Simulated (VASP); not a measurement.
# MnHg (P4/mmm) in VASP: relaxation of cell and atoms with PBE

Aim: the relaxation of cell and atoms of MnHg with PBE.

Program: VASP 6.6.1. These are calculated values, not measurements. Logs are shortened: lines on timing, memory, paths and dates and some standing lists are left out, and cuts for length are marked.

### Step 1. The cell of the first run

Symmetry: P4/mmm, No. 123, tetragonal system. The conventional cell has a = 3.288 Å, b = 3.288 Å, c = 3.313 Å, α = 90.00°, β = 90.00°, γ = 90.00°. Within 3.8 Å of Mn (site symmetry 4/mmm) lie 8 Hg at 2.85 Å and 6 Mn at 3.29 to 3.31 Å. Within 3.8 Å of Hg (site symmetry 4/mmm) lie 8 Mn at 2.85 Å and 6 Hg at 3.29 to 3.31 Å.

### Step 2. Relaxation of cell and atoms, PBE

File INCAR:

```
SYSTEM = MnHg
PREC = Accurate
ENCUT = 680
EDIFF = 1E-7
ISMEAR = 0
SIGMA = 0.1
LREAL = .False.
LASPH = .True.
NELM = 120
ALGO = Normal
ISIF = 3
LWAVE = .False.
LCHARG = .False.
GGA = PE
IBRION = 2
NSW = 80
EDIFFG = -0.01
GGA_COMPAT = .False.
NELMIN = 4
```

File KPOINTS:

```
Automatic mesh
0
Gamma
  12 12 12
  0 0 0
```

File POSCAR:

```
MnHg
1.0
    3.2880000000      0.0000000000      0.0000000000
    0.0000000000      3.2880000000      0.0000000000
    0.0000000000      0.0000000000      3.3130000000
Mn Hg
1 1
Direct
    0.5000000000      0.5000000000      0.5000000000
    0.0000000000      0.0000000000      0.0000000000
```

Potentials or basis: VASP PAW PBE potentials, release 64 (Mn_sv, Hg_sv_GW).

Started as:

```console
$ cat potpaw_PBE.64/Mn_sv/POTCAR potpaw_PBE.64/Hg_sv_GW/POTCAR > POTCAR
$ mpirun -np 1 vasp_std > vasp.out
```

OUTCAR:

```text
SYSTEM = MnHg
   PREC = Accurate
   ENCUT = 680
   EDIFF = 1E-7
   ISMEAR = 0
   LREAL = .False.
   LASPH = .True.
   NELM = 120
   ISIF = 3
   GGA = PE
   IBRION = 2
   NSW = 80
   EDIFFG = -0.01
   NELMIN = 4

 ion  position               nearest neighbor table
   1  0.500  0.500  0.500-   2 2.85   2 2.85   2 2.85   2 2.85   2 2.85   2 2.85   2 2.85   2 2.85

   2  0.000  0.000  0.000-   1 2.85   1 2.85   1 2.85   1 2.85   1 2.85   1 2.85   1 2.85   1 2.85

  LATTYP: Found a simple tetragonal cell.
 ALAT       =     3.2880000000
 C/A-ratio  =     1.0076034063

  Lattice vectors:

 A1 = (   3.2880000000,   0.0000000000,   0.0000000000)
 A2 = (   0.0000000000,   3.2880000000,   0.0000000000)
 A3 = (   0.0000000000,   0.0000000000,   3.3130000000)

Analysis of symmetry for initial positions (statically):
=====================================================================
 Subroutine PRICEL returns:
 Original cell was already a primitive cell.

 Routine SETGRP: Setting up the symmetry group for a
 simple tetragonal supercell.

 Subroutine GETGRP returns: Found 16 space group operations
 (whereof 16 operations were pure point group operations)
 out of a pool of 16 trial point group operations.

The static configuration has the point symmetry D_4h.

Analysis of symmetry for dynamics (positions and initial velocities):
=====================================================================
 Subroutine PRICEL returns:
 Original cell was already a primitive cell.

 Routine SETGRP: Setting up the symmetry group for a
 simple tetragonal supercell.

 Subroutine GETGRP returns: Found 16 space group operations
 (whereof 16 operations were pure point group operations)
 out of a pool of 16 trial point group operations.

The dynamic configuration has the point symmetry D_4h.

 Subroutine INISYM returns: Found 16 space group operations
 (whereof 16 operations are pure point group operations),
 and found     1 'primitive' translations

----------------------------------------------------------------------------------------

                                     Primitive cell

  volume of cell :      35.8167

  direct lattice vectors                    reciprocal lattice vectors
     3.288000000  0.000000000  0.000000000     0.304136253  0.000000000  0.000000000
     0.000000000  3.288000000  0.000000000     0.000000000  0.304136253  0.000000000
     0.000000000  0.000000000  3.313000000     0.000000000  0.000000000  0.301841232

  length of vectors
     3.288000000  3.288000000  3.313000000     0.304136253  0.304136253  0.301841232

  position of ions in fractional coordinates (direct lattice)
     0.500000000  0.500000000  0.500000000
     0.000000000  0.000000000  0.000000000

  ion indices of the primitive-cell ions
   primitive index   ion index
                 1           1
                 2           2

----------------------------------------------------------------------------------------

 KPOINTS: Automatic mesh

Automatic generation of k-mesh.
 Grid dimensions read from file:
 generate k-points for:   12   12   12

 Generating k-lattice:

  Cartesian coordinates                     Fractional coordinates (reciprocal lattice)
     0.025344688  0.000000000  0.000000000     0.083333333  0.000000000  0.000000000
     0.000000000  0.025344688  0.000000000     0.000000000  0.083333333  0.000000000
     0.000000000  0.000000000  0.025153436     0.000000000  0.000000000  0.083333333

  Length of vectors
     0.025344688  0.025344688  0.025153436

  Shift w.r.t. Gamma in fractional coordinates (k-lattice)
     0.000000000  0.000000000  0.000000000

 Subroutine IBZKPT returns following result:
 ===========================================

 Found    196 irreducible k-points:

 Following reciprocal coordinates:
            Coordinates               Weight
  0.000000  0.000000  0.000000      1.000000
  0.083333  0.000000  0.000000      4.000000
  0.166667  0.000000  0.000000      4.000000
  0.250000  0.000000  0.000000      4.000000
  0.333333  0.000000  0.000000      4.000000
  0.416667  0.000000  0.000000      4.000000
[... 16 lines left out ...]
  0.333333  0.333333  0.000000      4.000000
  0.416667  0.333333  0.000000      8.000000
 [... further k-points ...]
   k-points           NKPTS =    196   k-points in BZ     NKDIM =    196   number of bands    NBANDS=     21
   number of dos      NEDOS =    301   number of ions     NIONS =      2
   total plane-waves  NPLWV =  21952
   dimension x,y,z NGX =    28 NGY =   28 NGZ =   28
   dimension x,y,z NGXF=    56 NGYF=   56 NGZF=   56
   ions per type =               1   1
   NGX,Y,Z   is equivalent  to a cutoff of  14.16, 14.16, 14.05 a.u.
   NGXF,Y,Z  is equivalent  to a cutoff of  28.31, 28.31, 28.10 a.u.
 SYSTEM =  MnHg
   PREC   = accura    normal or accurate (medium, high low for compatibility)
   ISTART =      0    job   : 0-new  1-cont  2-samecut
   ICHARG =      2    charge: 1-file 2-atom 10-const
   ISPIN  =      1    spin polarized calculation?
   LNONCOLLINEAR =      F non collinear calculations
   LSORBIT =      F    spin-orbit coupling
   LASPH  =      T    aspherical Exc in radial PAW
   ENCUT  =  680.0 eV  49.98 Ry    7.07 a.u.   6.99  6.99  7.04*2*pi/ulx,y,z
   NELM   =    120;   NELMIN=  4; NELMDL= -5     # of ELM steps
   EDIFF  = 0.1E-06   stopping-criterion for ELM
   LREAL  =      F    real-space projection
   EDIFFG = -.1E-01   stopping-criterion for IOM
   NSW    =     80    number of steps for IOM
   IBRION =      2    ionic relax: 0-MD 1-quasi-New 2-CG
   NFREE  =      1    steps in history (QN), initial steepest desc. (CG)
   ISIF   =      3    stress and relaxation
   ISYM   =      2    0-nonsym 1-usesym 2-fastsym
   POTIM  = 0.5000    time-step for ionic-motion
   TEBEG  =    0.0;   TEEND  =   0.0 temperature during run
   PSTRESS=    0.0 pullay stress
   NELECT =      35.0000    total number of electrons
   NUPDOWN=      -1.0000    fix difference up-down
   EMIN   =  10.00;   EMAX   =-10.00  energy-range for DOS
   EFERMI =   0.00;   METHOD = LEGACY
   ISMEAR =     0;   SIGMA  =   0.10  broadening in eV -4-tet -1-fermi 0-gaus
   EFERMI_NEDOS =   21; number of points for ismear=-14 and -15
   IALGO  =     38    algorithm
   IMIX   =      4    mixing-type and parameters
     AMIX     =   0.40;   BMIX     =  1.00
     AMIX_MAG =   1.60;   BMIX_MAG =  1.00
  volume/ion in A,a.u.               =      17.91       120.85
  Fermi-wavevector in a.u.,A,eV,Ry     =   1.624560  3.069974 35.908442  2.639196
  Thomas-Fermi vector in A             =   2.717827
   LORBIT       =      0    0 simple, 1 ext, 2 COOP (PROOUT), +10 PAW based schemes
   GGA     = PE    functional components
   LHFCALC =     F    Hartree Fock is set to
   AEXX    =    0.0000 exact exchange contribution
   IVDW    =     0    specifies the selected vdW correction
   LEPSILON=     F    determine dielectric tensor
   LRPA    =     F    only Hartree local field effects (RPA)
 conjugate gradient relaxation of ions
 non-spin polarized calculation
 Gauss-broadening in eV      SIGMA  =   0.10
  energy-cutoff  :      680.00
  volume of cell :       35.82
 maximum number of plane-waves:      1472
 NGX is ok and might be reduce to    28
   NGX = 13   NGY = 13   NGZ = 15

--------------------------------------- Ionic step        1  -------------------------------------------

 number of electron      35.0000034 magnetization

 Free energy of the ion-electron system (eV)
  ---------------------------------------------------
  ext. energy  EPLUGINS =         0.00000000
  ---------------------------------------------------
  free energy    TOTEN  =        -7.19328062 eV

  energy without entropy =       -7.16910412  energy(sigma->0) =       -7.18119237

 E-fermi :   8.1208     XC(G=0): -12.1619

 val. band max:        8.1199140350   @ k =   0.1667   0.0000   0.0000
 cond. band min:       8.1276898021   @ k =   0.1667   0.1667   0.2500
 fundamental gap:      0.0077757670
 Fermi energy:         8.1207580462

 k-point     1 :       0.0000    0.0000    0.0000
  band No.  band energies     occupation
      1    -107.0735      2.00000
      2     -70.7544      2.00000
      3     -55.3784      2.00000
      4     -55.3780      2.00000
      5     -55.3780      2.00000
      6     -39.5136      2.00000
[... 550 lines left out ...]
      5     -55.3767      2.00000
      6     -39.5294      2.00000
[... 13 lines left out ...]
     20       9.1003      0.00000
     21      11.6775      0.00000

 [... further k-points ...]
[... 5 lines left out ...]
  --------------------------------------------------------------------------------------
  -------------------------------------------------------------------------------------
  Total       -3.2198232     -3.2198232     -3.2391990      0.0000000      0.0000000     -0.0000000
  in kB     -144.0315234   -144.0315234   -144.8982539      0.0000000      0.0000000     -0.0000000
  external PRESSURE =    -144.3204335 kB  Pullay stress =       0.0000000 kB
[... 237 lines left out ...]
  energy  without entropy=       -7.4213582219  energy(sigma->0) =       -7.43024401

--------------------------------------- Ionic step        8  -------------------------------------------

 number of electron      35.0000003 magnetization

 Free energy of the ion-electron system (eV)
  ---------------------------------------------------
  ext. energy  EPLUGINS =         0.00000000
  ---------------------------------------------------
  free energy    TOTEN  =        -7.43917035 eV

  energy without entropy =       -7.42140979  energy(sigma->0) =       -7.43029007

 E-fermi :  10.0419     XC(G=0): -13.0028

 val. band max:       10.0330510855   @ k =   0.1667   0.0000   0.0000
 cond. band min:      10.0475226494   @ k =   0.1667   0.1667   0.2500
 fundamental gap:      0.0144715639
 Fermi energy:        10.0419181974

 k-point     1 :       0.0000    0.0000    0.0000
  band No.  band energies     occupation
      1    -105.5181      2.00000
      2     -68.8721      2.00000
      3     -53.8236      2.00000
      4     -53.8232      2.00000
      5     -53.8232      2.00000
      6     -37.6322      2.00000
[... 550 lines left out ...]
      5     -53.8202      2.00000
      6     -37.6618      2.00000
[... 13 lines left out ...]
     20      11.1541      0.00000
     21      14.3626      0.00000

 [... further k-points ...]
[... 5 lines left out ...]
  --------------------------------------------------------------------------------------
  -------------------------------------------------------------------------------------
  Total        0.0001651      0.0001651     -0.0100768      0.0000000      0.0000000      0.0000000
  in kB        0.0085050      0.0085050     -0.5190001      0.0000000      0.0000000      0.0000000
  external PRESSURE =      -0.1673300 kB  Pullay stress =       0.0000000 kB
[... 17 lines left out ...]
  FREE ENERGIE OF THE ION-ELECTRON SYSTEM (eV)
  ---------------------------------------------------
  free  energy   TOTEN  =        -7.4391703539 eV

  energy  without entropy=       -7.4214097854  energy(sigma->0) =       -7.43029007

 reached required accuracy - stopping structural energy minimisation
```

Wall time 8.9 min (1 thread of Intel Xeon 6975P-C (Granite Rapids), shared host); peak memory 0.4 GiB.

Results:

```
Free energy                           : -7.4392 eV
Relaxed volume                        : 15.55 Å³/atom
Relaxed cell                          : a = 3.142 Å, b = 3.142 Å, c = 3.150 Å, α = 90.00°, β = 90.00°, γ = 90.00°
Space group after relaxing (to 0.1 Å) : Pm-3m (No. 221)
Energy gained by relaxing             : 122.9 meV/atom
Ionic steps                           : 8
Pressure after relaxing               : 0.0 GPa
Band gap on the k mesh                : zero (an odd number of electrons rules out a gap without spin polarisation)
```

Step by step:
| step | energy change (eV) | largest force (eV/Å) | pressure (GPa) | volume (Å³) |
| --- | --- | --- | --- | --- |
| 1 | 0.0000 | 0.0000 | -14.43 | 35.82 |
| 2 | -0.0799 | 0.0000 | 19.53 | 28.09 |
| 3 | -0.2458 | 0.0000 | -0.29 | 31.17 |
| 4 | -0.2458 | 0.0000 | 0.11 | 31.08 |
| 5 | -0.2458 | 0.0000 | -0.10 | 31.12 |
| 6 | -0.2458 | 0.0000 | -0.06 | 31.11 |
| 7 | -0.2458 | 0.0000 | -0.06 | 31.11 |
| 8 | -0.2459 | 0.0000 | -0.02 | 31.11 |

Final structure:
```cif
data_structure
_symmetry_space_group_name_H-M 'P 1'
_symmetry_Int_Tables_number 1
_cell_length_a 3.1424
_cell_length_b 3.1424
_cell_length_c 3.1502
_cell_angle_alpha 90.000
_cell_angle_beta 90.000
_cell_angle_gamma 90.000
_cell_volume 31.11
loop_
_atom_site_label
_atom_site_type_symbol
_atom_site_fract_x
_atom_site_fract_y
_atom_site_fract_z
_atom_site_occupancy
Mn1 Mn 0.50000 0.50000 0.50000 1
Hg1 Hg 0.00000 0.00000 0.00000 1
```

Levels at points of the mesh, in eV from the Fermi level:
```csv
k point,band 16,band 17,band 18,band 19,band 20,band 21
"(0.00, 0.00, 0.00)",-0.86,0.34,0.34,0.34,6.19,6.26
"(0.50, 0.00, 0.00)",-1.45,-0.77,-0.76,0.03,0.92,12.23
"(0.50, 0.50, 0.00)",-1.19,-0.54,0.28,0.28,0.56,3.14
"(0.00, 0.00, 0.50)",-1.45,-0.76,-0.76,0.03,0.90,12.27
"(0.50, 0.00, 0.50)",-1.21,-0.55,0.28,0.29,0.55,3.12
"(0.50, 0.50, 0.50)",-2.44,0.59,0.60,1.84,6.00,6.00
```

Caveat: spin-orbit coupling is left out, which moves the levels of the heavy elements; the run has no spin polarisation. Spin polarisation is off, so any magnetic state and its effect on volume and gap are missing.
